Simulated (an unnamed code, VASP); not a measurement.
**Two plane-wave programs on Ni**

```
CELL_PARAMETERS angstrom
0.00000 2.18952 2.18952
2.18952 0.00000 2.18952
2.18952 2.18952 0.00000
ATOMIC_POSITIONS crystal
Ni 0.00000 0.00000 0.00000
Ni 0.50000 0.50000 0.50000
```

Alike in both runs: task single point; functional PBEsol; k mesh 13 × 13 × 13; occupations fermi-dirac, width 0.05 eV; collinear spin.

```csv
,VASP,unnamed code
version,VASP 6.6.1,unnamed code
potentials or method,"VASP PAW PBE potentials, release 64 (Ni)","plane waves (420 eV) with PAW, scalar-relativistic"
plane-wave cutoff (eV),520,420
valence electrons in the cell,20,36
```

```csv
,VASP,unnamed code,unnamed code less VASP
net moment per atom (μB),0.43,0.44,+0.008
size of the moment on the site where the two differ most (μB),0.43,0.44,+0.014
```

VASP's potentials were made for PBE, not for PBEsol, and the unnamed code warns of the same on its side. Site moments also hang on the region over which each program counts them. VASP's potentials hold 20 valence electrons a cell and the unnamed code's 36, so a difference there can come from the potentials and not from the codes.
